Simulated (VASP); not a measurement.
A run of VASP 6.6.1 is set up as follows.

File INCAR:

```
ALGO     = Normal         # electronic algorithm
DIPOL    = 0.5 0.5 0.328
EDIFF    = 1E-6           # SCF threshold, eV
ENCUT    = 520            # plane-wave cutoff, eV
GGA      = PE             # functional
GGA_COMPAT= False        
IDIPOL   = 3            
ISIF     = 2              # what is computed and relaxed
ISMEAR   = 0              # smearing method
IVDW     = 12             # dispersion correction
LASPH    = True           # aspherical terms in the spheres
LCHARG   = True           # write CHGCAR
LDIPOL   = True         
LELF     = True           # ELF
LREAL    = False          # projectors in reciprocal space
LVACPOTAV= True         
LVHAR    = True         
LWAVE    = False          # write WAVECAR
NBANDS   = 45             # bands
NELM     = 120            # most SCF steps
NELMDL   = -8           
PREC     = Accurate       # precision mode
SIGMA    = 0.1            # smearing width, eV
```

KPOINTS

```
k-points
0
Gamma
  6 6 1
```

Contents of POSCAR:

```
Ta6O
1.0
    4.6456887172      0.0000000000      0.0000000000
   -2.3228443586      4.0232844472      0.0000000000
    0.0000000000      0.0000000000     21.4864870149
Ta O
6 1
Direct
    0.6666666667      0.3333333333      0.1861635174
    0.3333333333      0.6666666667      0.2302981048
    0.0000000000      0.0000000000      0.2744326921
    0.6666666667      0.3333333333      0.3174996272
    0.3333333333      0.6666666667      0.3562984635
    0.0000000000      0.0000000000      0.3949685683
    0.1111111111      0.4444444444      0.5345912064
```

Potentials or basis: VASP PAW PBE potentials, release 64 (Ta_pv, O).

Launch:

```bash
$ cat potpaw_PBE.64/Ta_pv/POTCAR potpaw_PBE.64/O/POTCAR > POTCAR
$ mpirun -np 1 vasp_std > vasp.out
```

Problem. Estimate the largest force.

Solution. 1.910 eV/Å.

Problem. What does it give for the dispersion energy per atom?

Solution. -0.331 eV.

Problem. Predict the band gap on the k mesh.

Solution. Zero (bands 36 and 37 overlap by 0.06 eV).

Forces on the atoms (eV/Å):
```
Ta   0.000 -0.009  1.900
Ta   0.004 -0.008 -0.326
Ta   0.006  0.018 -1.910
Ta  -0.018 -0.058 -0.109
Ta  -0.030 -0.117  0.338
Ta  -0.089  0.368  1.594
O    0.127 -0.194 -1.486
```

Caveat: spin-orbit coupling is left out, which moves the levels of the heavy elements.

Timing: the PBE+D3(BJ) single point behind this (7 atoms in its input) took 30 min on one MPI rank of AMD EPYC 7R13. The host was shared with other jobs, which can slow a run.
